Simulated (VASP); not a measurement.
# Zr3O2 (P-3m1) in VASP: single point with PBE

Aim: the single point of Zr3O2 with PBE.

Program: VASP 6.6.1. These are calculated values, not measurements. Logs are shortened: lines on timing, memory, paths and dates and some standing lists are left out, and cuts for length are marked.

### Step 1. The cell of the first run

The typed cell holds 5 atoms: a = 4.822 Å, b = 4.822 Å, c = 4.095 Å, α = 90.00°, β = 90.00°, γ = 120.00°.

### Step 2. Single point, PBE

File INCAR:

```
SYSTEM = Zr3O2
PREC     = Accurate       ! precision mode
ENCUT    = 520            ! plane-wave cutoff, eV
EDIFF    = 1E-6           ! SCF threshold, eV
ISMEAR   = 0              ! smearing method
SIGMA    = 0.1            ! smearing width, eV
LREAL    = .False.        ! projectors in reciprocal space
LASPH    = .True.         ! aspherical terms in the spheres
NELM     = 100            ! most SCF steps
ALGO     = Normal         ! electronic algorithm
ISIF     = 2              ! what is computed and relaxed
LWAVE    = .False.        ! write WAVECAR
LCHARG   = .True.         ! write CHGCAR
GGA      = PE             ! functional
LELF     = .True.         ! ELF
LVHAR    = .True.       
NBANDS   = 32             ! bands
```

File KPOINTS:

```
Automatic mesh
0
Gamma
  6 6 4
  0 0 0
```

File POSCAR:

```
Zr3O2
1.0
    4.8220648880      0.0000000000      0.0000000000
   -2.4110324440      4.1760306917      0.0000000000
    0.0000000000      0.0000000000      4.0953995529
Zr O
3 2
Direct
    0.0000000000      0.0000000000      0.0000000000
    0.3333333333      0.6666666667      0.4998005957
    0.6666666667      0.3333333333      0.5001994043
    0.3333333333      0.6666666667     -0.0001926499
    0.6666666667      0.3333333333      1.0001926499
```

Potentials or basis: VASP PAW PBE potentials, release 64 (Zr_sv, O).

Command:

```
cat potpaw_PBE.64/Zr_sv/POTCAR potpaw_PBE.64/O/POTCAR > POTCAR
mpirun -np 1 vasp_std > vasp.out
```

OUTCAR:

```text
SYSTEM = Zr3O2
   PREC = Accurate
   ENCUT = 520
   EDIFF = 1E-6
   ISMEAR = 0
   LREAL = .False.
   LASPH = .True.
   NELM = 100
   ISIF = 2
   GGA = PE

 ion  position               nearest neighbor table
   1  0.000  0.000  0.000-   4 2.78   5 2.78   4 2.78   5 2.78   5 2.78   4 2.78   2 3.46   3 3.46
                             2 3.46   3 3.46   2 3.46   3 3.46   3 3.46   2 3.46   2 3.46   3 3.46
   2  0.333  0.667  0.500-   4 2.05   4 2.05   3 2.78   3 2.78   3 2.78   1 3.46   1 3.46   1 3.46
                             1 3.46   1 3.46   1 3.46
   3  0.667  0.333  0.500-   5 2.05   5 2.05   2 2.78   2 2.78   2 2.78   1 3.46   1 3.46   1 3.46
                             1 3.46   1 3.46   1 3.46
   4  0.333  0.667  1.000-   2 2.05   2 2.05   1 2.78   1 2.78   1 2.78
   5  0.667  0.333  0.000-   3 2.05   3 2.05   1 2.78   1 2.78   1 2.78

  LATTYP: Found a hexagonal cell.
 ALAT       =     4.8220648880
 C/A-ratio  =     0.8493041152

  Lattice vectors:

 A1 = (   4.8220648880,   0.0000000000,   0.0000000000)
 A2 = (  -2.4110324440,   4.1760306917,   0.0000000000)
 A3 = (   0.0000000000,   0.0000000000,   4.0953995529)

Analysis of symmetry for initial positions (statically):
=====================================================================
 Subroutine PRICEL returns:
 Original cell was already a primitive cell.

 Routine SETGRP: Setting up the symmetry group for a
 hexagonal supercell.

 Subroutine GETGRP returns: Found 12 space group operations
 (whereof 12 operations were pure point group operations)
 out of a pool of 24 trial point group operations.

The static configuration has the point symmetry D_3d.

Analysis of symmetry for dynamics (positions and initial velocities):
=====================================================================
 Subroutine PRICEL returns:
 Original cell was already a primitive cell.

 Routine SETGRP: Setting up the symmetry group for a
 hexagonal supercell.

 Subroutine GETGRP returns: Found 12 space group operations
 (whereof 12 operations were pure point group operations)
 out of a pool of 24 trial point group operations.

The dynamic configuration has the point symmetry D_3d.

 Subroutine INISYM returns: Found 12 space group operations
 (whereof 12 operations are pure point group operations),
 and found     1 'primitive' translations

----------------------------------------------------------------------------------------

                                     Primitive cell

  volume of cell :      82.4694

  direct lattice vectors                    reciprocal lattice vectors
     4.822064888  0.000000000  0.000000000     0.207380038  0.119730921  0.000000000
    -2.411032444  4.176030692  0.000000000     0.000000000  0.239461842  0.000000000
     0.000000000  0.000000000  4.095399553     0.000000000  0.000000000  0.244176420

  length of vectors
     4.822064888  4.822064888  4.095399553     0.239461842  0.239461842  0.244176420

  position of ions in fractional coordinates (direct lattice)
     0.000000000  0.000000000  0.000000000
     0.333333333  0.666666667  0.499800596
     0.666666667  0.333333333  0.500199404
     0.333333333  0.666666667  0.999807350
     0.666666667  0.333333333  0.000192650

  ion indices of the primitive-cell ions
   primitive index   ion index
                 1           1
                 2           2
                 3           3
                 4           4
                 5           5

----------------------------------------------------------------------------------------

 KPOINTS: Automatic mesh

Automatic generation of k-mesh.
 Grid dimensions read from file:
 generate k-points for:    6    6    4

 Generating k-lattice:

  Cartesian coordinates                     Fractional coordinates (reciprocal lattice)
     0.034563340  0.019955153  0.000000000     0.166666667  0.000000000  0.000000000
     0.000000000  0.039910307  0.000000000     0.000000000  0.166666667  0.000000000
     0.000000000  0.000000000  0.061044105     0.000000000  0.000000000  0.250000000

  Length of vectors
     0.039910307  0.039910307  0.061044105

  Shift w.r.t. Gamma in fractional coordinates (k-lattice)
     0.000000000  0.000000000  0.000000000

 Subroutine IBZKPT returns following result:
 ===========================================

 Found     24 irreducible k-points:

 Following reciprocal coordinates:
            Coordinates               Weight
  0.000000  0.000000  0.000000      1.000000
  0.166667  0.000000  0.000000      6.000000
  0.333333  0.000000  0.000000      6.000000
  0.500000  0.000000  0.000000      3.000000
  0.166667  0.166667  0.000000      6.000000
  0.333333  0.166667  0.000000     12.000000
[... 16 lines left out ...]
  0.333333  0.166667  0.500000     12.000000
  0.333333  0.333333  0.500000      2.000000
   k-points           NKPTS =     24   k-points in BZ     NKDIM =     24   number of bands    NBANDS=     32
   number of dos      NEDOS =    301   number of ions     NIONS =      5
   total plane-waves  NPLWV =  38880
   dimension x,y,z NGX =    36 NGY =   36 NGZ =   30
   dimension x,y,z NGXF=    72 NGYF=   72 NGZF=   60
   ions per type =               3   2
   NGX,Y,Z   is equivalent  to a cutoff of  12.41, 12.41, 12.18 a.u.
   NGXF,Y,Z  is equivalent  to a cutoff of  24.82, 24.82, 24.36 a.u.
 SYSTEM =  Zr3O2
   PREC   = accura    normal or accurate (medium, high low for compatibility)
   ISTART =      0    job   : 0-new  1-cont  2-samecut
   ICHARG =      2    charge: 1-file 2-atom 10-const
   ISPIN  =      1    spin polarized calculation?
   LNONCOLLINEAR =      F non collinear calculations
   LSORBIT =      F    spin-orbit coupling
   LASPH  =      T    aspherical Exc in radial PAW
   ENCUT  =  520.0 eV  38.22 Ry    6.18 a.u.   8.97  8.97  7.61*2*pi/ulx,y,z
   NELM   =    100;   NELMIN=  2; NELMDL= -5     # of ELM steps
   EDIFF  = 0.1E-05   stopping-criterion for ELM
   LREAL  =      F    real-space projection
   EDIFFG = 0.1E-04   stopping-criterion for IOM
   NSW    =      0    number of steps for IOM
   IBRION =     -1    ionic relax: 0-MD 1-quasi-New 2-CG
   NFREE  =      0    steps in history (QN), initial steepest desc. (CG)
   ISIF   =      2    stress and relaxation
   ISYM   =      2    0-nonsym 1-usesym 2-fastsym
   POTIM  = 0.5000    time-step for ionic-motion
   TEBEG  =    0.0;   TEEND  =   0.0 temperature during run
   PSTRESS=    0.0 pullay stress
   NELECT =      48.0000    total number of electrons
   NUPDOWN=      -1.0000    fix difference up-down
   EMIN   =  10.00;   EMAX   =-10.00  energy-range for DOS
   EFERMI =   0.00;   METHOD = LEGACY
   ISMEAR =     0;   SIGMA  =   0.10  broadening in eV -4-tet -1-fermi 0-gaus
   EFERMI_NEDOS =   21; number of points for ismear=-14 and -15
   IALGO  =     38    algorithm
   IMIX   =      4    mixing-type and parameters
     AMIX     =   0.40;   BMIX     =  1.00
     AMIX_MAG =   1.60;   BMIX_MAG =  1.00
  volume/ion in A,a.u.               =      16.49       111.31
  Fermi-wavevector in a.u.,A,eV,Ry     =   1.366861  2.582992 25.419874  1.868308
  Thomas-Fermi vector in A             =   2.492964
   LORBIT       =      0    0 simple, 1 ext, 2 COOP (PROOUT), +10 PAW based schemes
   GGA     = PE    functional components
   LHFCALC =     F    Hartree Fock is set to
   AEXX    =    0.0000 exact exchange contribution
   IVDW    =     0    specifies the selected vdW correction
   LEPSILON=     F    determine dielectric tensor
   LRPA    =     F    only Hartree local field effects (RPA)
 non-spin polarized calculation
 Gauss-broadening in eV      SIGMA  =   0.10
  energy-cutoff  :      520.00
  volume of cell :       82.47
 maximum number of plane-waves:      2240
   NGX = 17   NGY = 17   NGZ = 15

 number of electron      48.0000005 magnetization

 Free energy of the ion-electron system (eV)
  ---------------------------------------------------
  ext. energy  EPLUGINS =         0.00000000
  ---------------------------------------------------
  free energy    TOTEN  =       -42.56264540 eV

  energy without entropy =      -42.54654613  energy(sigma->0) =      -42.55459576

 E-fermi :   8.8313     XC(G=0): -11.2173

 val. band max:        8.8055356809   @ k =   0.0000   0.0000   0.0000
 cond. band min:       8.8475264677   @ k =   0.0000   0.0000   0.0000
 fundamental gap:      0.0419907868
 Fermi energy:         8.8312751857

 k-point     1 :       0.0000    0.0000    0.0000
  band No.  band energies     occupation
      1     -41.2576      2.00000
      2     -39.9802      2.00000
      3     -39.6437      2.00000
      4     -19.3316      2.00000
      5     -19.3316      2.00000
      6     -18.9998      2.00000
[... 24 lines left out ...]
     31      11.0889      0.00000
     32      11.0890      0.00000

 k-point     2 :       0.1667    0.0000    0.0000
  band No.  band energies     occupation
      1     -41.2573      2.00000
      2     -39.9612      2.00000
      3     -39.6643      2.00000
      4     -19.3393      2.00000
      5     -19.3387      2.00000
      6     -18.9924      2.00000
[... 24 lines left out ...]
     31      10.9283      0.00000
     32      11.0723      0.00000

 k-point     3 :       0.3333    0.0000    0.0000
  band No.  band energies     occupation
      1     -41.2566      2.00000
      2     -39.9115      2.00000
      3     -39.7169      2.00000
      4     -19.3530      2.00000
      5     -19.3471      2.00000
      6     -18.9781      2.00000
[... 24 lines left out ...]
     31      11.3845      0.00000
     32      11.4815      0.00000

 k-point     4 :       0.5000    0.0000    0.0000
  band No.  band energies     occupation
      1     -41.2563      2.00000
      2     -39.8713      2.00000
      3     -39.7585      2.00000
      4     -19.3603      2.00000
      5     -19.3477      2.00000
      6     -18.9710      2.00000
[... 654 lines left out ...]
     31      11.6497      0.00000
     32      11.6818      0.00000

 k-point    23 :       0.3333    0.1667    0.5000
  band No.  band energies     occupation
      1     -41.2546      2.00000
      2     -39.8656      2.00000
      3     -39.7533      2.00000
      4     -19.4026      2.00000
      5     -19.3384      2.00000
      6     -19.0600      2.00000
[... 24 lines left out ...]
     31      11.7232      0.00000
     32      12.1460      0.00000

 k-point    24 :       0.3333    0.3333    0.5000
  band No.  band energies     occupation
      1     -41.2545      2.00000
      2     -39.8098      2.00000
      3     -39.8098      2.00000
      4     -19.3758      2.00000
      5     -19.3758      2.00000
      6     -19.0828      2.00000
[... 24 lines left out ...]
     31      12.0336      0.00000
     32      12.0336      0.00000

------------------------ aborting loop because EDIFF is reached ----------------------------------------

  FORCE on cell =-STRESS in cart. coord.  units (eV):
  Direction    XX          YY          ZZ          XY          YZ          ZX
  --------------------------------------------------------------------------------------
  -------------------------------------------------------------------------------------
  Total        0.0531078      0.0531078      0.2012033      0.0000000      0.0000000     -0.0000000
  in kB        1.0317528      1.0317528      3.9088829      0.0000000      0.0000000     -0.0000000
  external PRESSURE =       1.9907961 kB  Pullay stress =       0.0000000 kB

 VOLUME and BASIS-vectors are now :
 -----------------------------------------------------------------------------
  energy-cutoff  :      520.00
  volume of cell :       82.47
      direct lattice vectors                 reciprocal lattice vectors
     4.822064888  0.000000000  0.000000000     0.207380038  0.119730921  0.000000000
    -2.411032444  4.176030692  0.000000000     0.000000000  0.239461842  0.000000000
     0.000000000  0.000000000  4.095399553     0.000000000  0.000000000  0.244176420

 POSITION                                       TOTAL-FORCE (eV/Angst)
 -----------------------------------------------------------------------------------
      0.00000      0.00000      0.00000        -0.000000      0.000000      0.000000
     -0.00000      2.78402      2.04688         0.000000      0.000000      0.001105
      2.41103      1.39201      2.04852        -0.000000     -0.000000     -0.001105
     -0.00000      2.78402      4.09461         0.000000     -0.000000      0.000646
      2.41103      1.39201      0.00079        -0.000000      0.000000     -0.000646
 -----------------------------------------------------------------------------------
    total drift:                                0.000000      0.000000      0.000000

  FREE ENERGIE OF THE ION-ELECTRON SYSTEM (eV)
  ---------------------------------------------------
  free  energy   TOTEN  =       -42.5626453971 eV

  energy  without entropy=      -42.5465461302  energy(sigma->0) =      -42.55459576
```

It took 83 s on 1 thread of Intel Xeon Platinum 8259CL at 2.50GHz (Skylake/Cascade Lake), shared host; peak memory 0.21 GiB.

What came out:

```yaml
Free_energy: -42.5626 eV
Pressure: 0.2 GPa
Band_gap_on_the_k_mesh: zero (bands 24 and 25 overlap by 1.73 eV)
```

Caveat: the k points lie up to 0.38 Å⁻¹ apart, too coarse for converged energies and pressures of a metal.

The gap in the log of VASP goes by the Fermi energy; the results here count the filled bands.